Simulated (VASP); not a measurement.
# Cd3SeS2 in VASP: a series of runs, part 2 of 3

VASP 6.6.1.

## (3) Single point, PBE

File INCAR:

```
  ALGO = Normal
  EDIFF = 1E-6
  ENCUT = 520
  GGA = PE
  ISIF = 2
  ISMEAR = 0
  LASPH = True
  LCHARG = True
  LELF = True
  LREAL = False
  LVHAR = True
  LWAVE = False
  NBANDS = 66
  NELM = 100
  PREC = Accurate
  SIGMA = 0.1
```

File KPOINTS:

```
k-points
0
Gamma
  6 6 1
```

File POSCAR:

```
Cd3SeS2
1.0
    4.2575171198      0.0000000289      0.0000000000
   -2.1287585849      3.6871179684      0.0000000000
    0.0000000000      0.0000000000     20.8188328000
Cd Se S
6 2 4
Direct
    0.3333333333      0.6666666667      0.0016690000
    0.3333333333      0.6666666667      0.3394170000
    0.3333333333      0.6666666667      0.6634450000
    0.6666666667      0.3333333333      0.1776180000
    0.6666666667      0.3333333333      0.5014240000
    0.6666666667      0.3333333333      0.8254670000
    0.3333333333      0.6666666667      0.1303450000
    0.6666666667      0.3333333333      0.9545090000
    0.3333333333      0.6666666667      0.4630300000
    0.3333333333      0.6666666667      0.7870790000
    0.6666666667      0.3333333333      0.3009550000
    0.6666666667      0.3333333333      0.6250430000
```

Potentials or basis: VASP PAW PBE potentials, release 64 (Cd, Se, S).

On the command line:

```console
> cat potpaw_PBE.64/Cd/POTCAR potpaw_PBE.64/Se/POTCAR potpaw_PBE.64/S/POTCAR > POTCAR
> mpirun -np 1 vasp_std > vasp.out
```

OUTCAR:

```text
EDIFF = 1E-6
   ENCUT = 520
   GGA = PE
   ISIF = 2
   ISMEAR = 0
   LASPH = True
   LREAL = False
   NELM = 100
   PREC = Accurate

 ion  position               nearest neighbor table
   1  0.333  0.667  0.002-   8 2.65   8 2.65   8 2.65   7 2.68
   2  0.333  0.667  0.339-   9 2.57  11 2.59  11 2.59  11 2.59
   3  0.333  0.667  0.663-  10 2.57  12 2.58  12 2.58  12 2.58
   4  0.667  0.333  0.178-  11 2.57   7 2.65   7 2.65   7 2.65
   5  0.667  0.333  0.501-  12 2.57   9 2.58   9 2.58   9 2.58
   6  0.667  0.333  0.825-  10 2.58  10 2.58  10 2.58   8 2.69
   7  0.333  0.667  0.130-   4 2.65   4 2.65   4 2.65   1 2.68
   8  0.667  0.333  0.955-   1 2.65   1 2.65   1 2.65   6 2.69
   9  0.333  0.667  0.463-   2 2.57   5 2.58   5 2.58   5 2.58
  10  0.333  0.667  0.787-   3 2.57   6 2.58   6 2.58   6 2.58
  11  0.667  0.333  0.301-   4 2.57   2 2.59   2 2.59   2 2.59
  12  0.667  0.333  0.625-   5 2.57   3 2.58   3 2.58   3 2.58

  LATTYP: Found a hexagonal cell.
 ALAT       =     4.2575171198
 C/A-ratio  =     4.8898999615

  Lattice vectors:

 A1 = (   4.2575171198,   0.0000000289,   0.0000000000)
 A2 = (  -2.1287585849,   3.6871179684,   0.0000000000)
 A3 = (   0.0000000000,   0.0000000000,  20.8188328000)

Analysis of symmetry for initial positions (statically):
=====================================================================
 Subroutine PRICEL returns:
 Original cell was already a primitive cell.

 Routine SETGRP: Setting up the symmetry group for a
 hexagonal supercell.

 Subroutine GETGRP returns: Found  6 space group operations
 (whereof  6 operations were pure point group operations)
 out of a pool of 24 trial point group operations.

The static configuration has the point symmetry C_3v.

[... 139 lines left out ...]
   GGA     = PE    functional components
   LHFCALC =     F    Hartree Fock is set to
   AEXX    =    0.0000 exact exchange contribution
   IVDW    =     0    specifies the selected vdW correction
   LEPSILON=     F    determine dielectric tensor
   LRPA    =     F    only Hartree local field effects (RPA)
 non-spin polarized calculation
 Gauss-broadening in eV      SIGMA  =   0.10
  energy-cutoff  :      520.00
  volume of cell :      326.81
 maximum number of plane-waves:      8886
 NGX is ok and might be reduce to    32

 number of electron     108.0000001 magnetization

 Free energy of the ion-electron system (eV)
  ---------------------------------------------------
  ext. energy  EPLUGINS =         0.00000000
  ---------------------------------------------------
  free energy    TOTEN  =       -35.50259293 eV

  energy without entropy =      -35.50259279  energy(sigma->0) =      -35.50259286

 E-fermi :   1.3598     XC(G=0):  -8.8217

 val. band max:        1.0329934529   @ k =   0.0000   0.0000   0.0000
 cond. band min:       1.6762850147   @ k =   0.0000   0.0000   0.0000
 fundamental gap:      0.6432915618
 Fermi energy:         1.3597949544

 k-point     1 :       0.0000    0.0000    0.0000
  band No.  band energies     occupation
      1     -11.3933      2.00000
      2     -11.2944      2.00000
      3     -11.2783      2.00000
      4     -11.1173      2.00000
      5     -11.0958      2.00000
      6     -10.9976      2.00000
[... 472 lines left out ...]
     65       6.9556      0.00000
     66       7.3552      0.00000

------------------------ aborting loop because EDIFF is reached ----------------------------------------

  FORCE on cell =-STRESS in cart. coord.  units (eV):
  Direction    XX          YY          ZZ          XY          YZ          ZX
  --------------------------------------------------------------------------------------
  -------------------------------------------------------------------------------------
  Total        0.5568831      0.5568831      0.5895967      0.0000000      0.0000000      0.0000000
  in kB        2.7300766      2.7300766      2.8904523      0.0000000      0.0000000      0.0000000
  external PRESSURE =       2.7835351 kB  Pullay stress =       0.0000000 kB

 VOLUME and BASIS-vectors are now :
 -----------------------------------------------------------------------------
  energy-cutoff  :      520.00
  volume of cell :      326.81
      direct lattice vectors                 reciprocal lattice vectors
     4.257517120  0.000000029  0.000000000     0.234878679  0.135607271  0.000000000
    -2.128758585  3.687117968  0.000000000    -0.000000002  0.271214538  0.000000000
     0.000000000  0.000000000 20.818832800     0.000000000  0.000000000  0.048033432

 POSITION                                       TOTAL-FORCE (eV/Angst)
 -----------------------------------------------------------------------------------
     -0.00000      2.45808      0.03475        -0.000000     -0.000000      0.003598
     -0.00000      2.45808      7.06627        -0.000000     -0.000000     -0.002738
     -0.00000      2.45808     13.81215        -0.000000      0.000000     -0.003026
      2.12876      1.22904      3.69780        -0.000000      0.000000     -0.000115
      2.12876      1.22904     10.43906        -0.000000     -0.000000     -0.002991
      2.12876      1.22904     17.18526         0.000000     -0.000000      0.000753
     -0.00000      2.45808      2.71363         0.000000     -0.000000     -0.004142
      2.12876      1.22904     19.87176         0.000000     -0.000000     -0.003968
     -0.00000      2.45808      9.63974         0.000000     -0.000000      0.002895
     -0.00000      2.45808     16.38607        -0.000000      0.000000      0.002517
      2.12876      1.22904      6.26553         0.000000     -0.000000      0.004862
      2.12876      1.22904     13.01267         0.000000     -0.000000      0.002355
 -----------------------------------------------------------------------------------
    total drift:                                0.000000      0.000000      0.001320

  FREE ENERGIE OF THE ION-ELECTRON SYSTEM (eV)
  ---------------------------------------------------
  free  energy   TOTEN  =       -35.5025929296 eV

  energy  without entropy=      -35.5025927875  energy(sigma->0) =      -35.50259286
```

OSZICAR:

```text
N       E                     dE             d eps       ncg     rms          rms(c)
DAV:   1     0.784012866940E+03    0.78401E+03   -0.51355E+04   924   0.149E+03
DAV:   2     0.193976864316E+02   -0.76462E+03   -0.73949E+03  1010   0.368E+02
DAV:   3    -0.373904819960E+02   -0.56788E+02   -0.56247E+02  1062   0.951E+01
DAV:   4    -0.384830301089E+02   -0.10925E+01   -0.10899E+01  1040   0.121E+01
DAV:   5    -0.385017516229E+02   -0.18722E-01   -0.18716E-01  1086   0.152E+00    0.165E+01
DAV:   6    -0.355634891757E+02    0.29383E+01   -0.66788E+00  1096   0.151E+01    0.131E+01
DAV:   7    -0.355442323234E+02    0.19257E-01   -0.28054E+00  1018   0.554E+00    0.472E+00
DAV:   8    -0.355009654848E+02    0.43267E-01   -0.43204E-01  1034   0.380E+00    0.108E+00
DAV:   9    -0.355019074675E+02   -0.94198E-03   -0.60771E-02  1012   0.174E+00    0.334E-01
DAV:  10    -0.355018604497E+02    0.47018E-04   -0.38529E-03  1012   0.464E-01    0.161E-01
DAV:  11    -0.355024596060E+02   -0.59916E-03   -0.11993E-03   994   0.140E-01    0.690E-02
DAV:  12    -0.355025710766E+02   -0.11147E-03   -0.42485E-04  1050   0.110E-01    0.279E-02
DAV:  13    -0.355025802069E+02   -0.91302E-05   -0.42738E-05  1020   0.408E-02    0.126E-02
DAV:  14    -0.355025926042E+02   -0.12397E-04   -0.21958E-05   972   0.180E-02    0.587E-03
DAV:  15    -0.355025929296E+02   -0.32538E-06   -0.10744E-06   760   0.635E-03
   1 F= -.35502593E+02 E0= -.35502593E+02  d E =-.142077E-06
```

stdout:

```text
POSCAR found type information on POSCAR CdSeS
 POSCAR found :  3 types and      12 ions
 scaLAPACK will be used
 LDA part: xc-table for (Slater+PW92), standard interpolation
 POSCAR, INCAR and KPOINTS ok, starting setup
 FFT: planning ... GRIDC
 FFT: planning ... GRID_SOFT
 FFT: planning ... GRID
 WAVECAR not read
 entering main loop
```

Wall time 2.1 min (1 thread of Intel Xeon 6975P-C (Granite Rapids), shared host); peak memory 0.47 GiB.

What came out:

* Free energy: -35.5026 eV
* Pressure: 0.3 GPa
* Largest force: 0.005 eV/Å
* Band gap on the k mesh: 0.64 eV

Forces in eV/Å, atoms in the order of the input:
```
Cd   0.000  0.000  0.004
Cd   0.000  0.000 -0.003
Cd   0.000  0.000 -0.003
Cd   0.000  0.000  0.000
Cd   0.000  0.000 -0.003
Cd   0.000  0.000  0.001
Se   0.000  0.000 -0.004
Se   0.000  0.000 -0.004
S    0.000  0.000  0.003
S    0.000  0.000  0.003
S    0.000  0.000  0.005
S    0.000  0.000  0.002
```

Levels at points of the mesh, in eV from the valence-band top:
```
           k point  band 52  band 53  band 54  band 55  band 56  band 57
(0.00, 0.00, 0.00)    -0.31     0.00     0.00     0.64     1.87     1.94
(0.50, 0.00, 0.00)    -1.19    -1.19    -0.78     2.75     2.78     3.17
```

Caveat: semilocal functionals underestimate gaps, and a narrow one can read as zero.

## (4) Single point, PBE

File INCAR:

```
SYSTEM = Cd3SeS2
PREC = Accurate ; ENCUT = 520
EDIFF = 1E-7 ; ISMEAR = 0
SIGMA = 0.02 ; LREAL = .False.
LASPH = .True. ; NELM = 100
ALGO = Normal ; ISIF = 2
LWAVE = .False. ; LCHARG = .True.
GGA = PE ; LELF = .True.
LVHAR = .True. ; NBANDS = 66
```

File KPOINTS:

```
regular mesh
0
Gamma
  6 6 2
  0 0 0
```

POSCAR is that of step 3.

Potentials or basis: VASP PAW PBE potentials, release 64 (Cd, Se, S).

On the command line:

```console
> cat potpaw_PBE.64/Cd/POTCAR potpaw_PBE.64/Se/POTCAR potpaw_PBE.64/S/POTCAR > POTCAR
> mpirun -np 1 vasp_std > vasp.out
```

OUTCAR:

```text
SYSTEM = Cd3SeS2
   PREC = Accurate
   ENCUT = 520
   EDIFF = 1E-7
   ISMEAR = 0
   LREAL = .False.
   LASPH = .True.
   NELM = 100
   ISIF = 2
   GGA = PE

 ion  position               nearest neighbor table
   1  0.333  0.667  0.002-   8 2.65   8 2.65   8 2.65   7 2.68
   2  0.333  0.667  0.339-   9 2.57  11 2.59  11 2.59  11 2.59
   3  0.333  0.667  0.663-  10 2.57  12 2.58  12 2.58  12 2.58
   4  0.667  0.333  0.178-  11 2.57   7 2.65   7 2.65   7 2.65
   5  0.667  0.333  0.501-  12 2.57   9 2.58   9 2.58   9 2.58
   6  0.667  0.333  0.825-  10 2.58  10 2.58  10 2.58   8 2.69
   7  0.333  0.667  0.130-   4 2.65   4 2.65   4 2.65   1 2.68
   8  0.667  0.333  0.955-   1 2.65   1 2.65   1 2.65   6 2.69
   9  0.333  0.667  0.463-   2 2.57   5 2.58   5 2.58   5 2.58
  10  0.333  0.667  0.787-   3 2.57   6 2.58   6 2.58   6 2.58
  11  0.667  0.333  0.301-   4 2.57   2 2.59   2 2.59   2 2.59
  12  0.667  0.333  0.625-   5 2.57   3 2.58   3 2.58   3 2.58

  LATTYP: Found a hexagonal cell.
 ALAT       =     4.2575171198
 C/A-ratio  =     4.8898999615

  Lattice vectors:

 A1 = (   4.2575171198,   0.0000000289,   0.0000000000)
[... 1159 lines left out ...]

------------------------ aborting loop because EDIFF is reached ----------------------------------------

  FORCE on cell =-STRESS in cart. coord.  units (eV):
  Direction    XX          YY          ZZ          XY          YZ          ZX
  --------------------------------------------------------------------------------------
  -------------------------------------------------------------------------------------
  Total        0.5632004      0.5632004      0.5780808      0.0000000      0.0000000      0.0000000
  in kB        2.7610467      2.7610467      2.8339967      0.0000000      0.0000000      0.0000000
  external PRESSURE =       2.7853634 kB  Pullay stress =       0.0000000 kB

 VOLUME and BASIS-vectors are now :
 -----------------------------------------------------------------------------
  energy-cutoff  :      520.00
  volume of cell :      326.81
      direct lattice vectors                 reciprocal lattice vectors
     4.257517120  0.000000029  0.000000000     0.234878679  0.135607271  0.000000000
    -2.128758585  3.687117968  0.000000000    -0.000000002  0.271214538  0.000000000
     0.000000000  0.000000000 20.818832800     0.000000000  0.000000000  0.048033432

 POSITION                                       TOTAL-FORCE (eV/Angst)
 -----------------------------------------------------------------------------------
     -0.00000      2.45808      0.03475         0.000000     -0.000000      0.003653
     -0.00000      2.45808      7.06627         0.000000     -0.000000     -0.001982
     -0.00000      2.45808     13.81215        -0.000000      0.000000     -0.002938
      2.12876      1.22904      3.69780         0.000000     -0.000000      0.000481
      2.12876      1.22904     10.43906         0.000000     -0.000000     -0.002724
      2.12876      1.22904     17.18526        -0.000000      0.000000      0.000716
     -0.00000      2.45808      2.71363        -0.000000      0.000000     -0.004319
      2.12876      1.22904     19.87176         0.000000      0.000000     -0.003567
     -0.00000      2.45808      9.63974        -0.000000      0.000000      0.002176
     -0.00000      2.45808     16.38607         0.000000      0.000000      0.002579
      2.12876      1.22904      6.26553         0.000000      0.000000      0.003492
      2.12876      1.22904     13.01267        -0.000000     -0.000000      0.002433
 -----------------------------------------------------------------------------------
    total drift:                                0.000000      0.000000      0.001316

  FREE ENERGIE OF THE ION-ELECTRON SYSTEM (eV)
  ---------------------------------------------------
  free  energy   TOTEN  =       -35.5087035315 eV

  energy  without entropy=      -35.5087035315  energy(sigma->0) =      -35.50870353
```

OSZICAR:

```text
N       E                     dE             d eps       ncg     rms          rms(c)
DAV:   1     0.783815292011E+03    0.78382E+03   -0.51419E+04  1848   0.149E+03
DAV:   2     0.188391947074E+02   -0.76498E+03   -0.74073E+03  2048   0.367E+02
DAV:   3    -0.374178831057E+02   -0.56257E+02   -0.55765E+02  2122   0.944E+01
DAV:   4    -0.384864869696E+02   -0.10686E+01   -0.10659E+01  2104   0.120E+01
DAV:   5    -0.385043037592E+02   -0.17817E-01   -0.17811E-01  2172   0.151E+00    0.165E+01
DAV:   6    -0.355696000877E+02    0.29347E+01   -0.66925E+00  2208   0.151E+01    0.131E+01
DAV:   7    -0.355496711471E+02    0.19929E-01   -0.27859E+00  2020   0.552E+00    0.471E+00
DAV:   8    -0.355071675874E+02    0.42504E-01   -0.42904E-01  2088   0.378E+00    0.107E+00
DAV:   9    -0.355080271307E+02   -0.85954E-03   -0.59556E-02  2006   0.172E+00    0.324E-01
DAV:  10    -0.355079920975E+02    0.35033E-04   -0.39725E-03  2040   0.469E-01    0.158E-01
DAV:  11    -0.355085687494E+02   -0.57665E-03   -0.10957E-03  1962   0.133E-01    0.664E-02
DAV:  12    -0.355086839607E+02   -0.11521E-03   -0.39973E-04  2070   0.105E-01    0.265E-02
DAV:  13    -0.355086916921E+02   -0.77314E-05   -0.38864E-05  2048   0.382E-02    0.119E-02
DAV:  14    -0.355087024769E+02   -0.10785E-04   -0.17636E-05  1932   0.161E-02    0.545E-03
DAV:  15    -0.355087030497E+02   -0.57279E-06   -0.10778E-06  2192   0.555E-03    0.400E-03
DAV:  16    -0.355087035596E+02   -0.50986E-06   -0.63467E-07  1556   0.313E-03    0.776E-04
DAV:  17    -0.355087035315E+02    0.28047E-07   -0.66035E-08  1446   0.107E-03
   1 F= -.35508704E+02 E0= -.35508704E+02  d E =-.247032E-15
```

Wall time 3.6 min (1 thread of Intel Xeon 6975P-C (Granite Rapids), shared host); peak memory 0.54 GiB.

What came out:

```yaml
Free_energy: -35.5087 eV
Pressure: 0.3 GPa
Largest_force: 0.004 eV/Å
Band_gap_on_the_k_mesh: 0.64 eV
```

Forces in eV/Å, atoms in the order of the input:
```
Cd   0.000  0.000  0.004
Cd   0.000  0.000 -0.002
Cd   0.000  0.000 -0.003
Cd   0.000  0.000  0.000
Cd   0.000  0.000 -0.003
Cd   0.000  0.000  0.001
Se   0.000  0.000 -0.004
Se   0.000  0.000 -0.004
S    0.000  0.000  0.002
S    0.000  0.000  0.003
S    0.000  0.000  0.003
S    0.000  0.000  0.002
```

Levels at points of the mesh, in eV from the valence-band top:
```csv
k point,band 52,band 53,band 54,band 55,band 56,band 57
"(0.00, 0.00, 0.00)",-0.31,0.00,0.00,0.64,1.87,1.94
"(0.50, 0.00, 0.00)",-1.19,-1.19,-0.78,2.75,2.78,3.17
"(0.00, 0.00, 0.50)",-0.31,0.00,0.00,1.17,1.22,2.16
"(0.50, 0.00, 0.50)",-1.25,-1.12,-0.78,2.89,2.95,3.02
```

Caveat: semilocal functionals underestimate gaps, and a narrow one can read as zero.

[end of part 2 of 3]
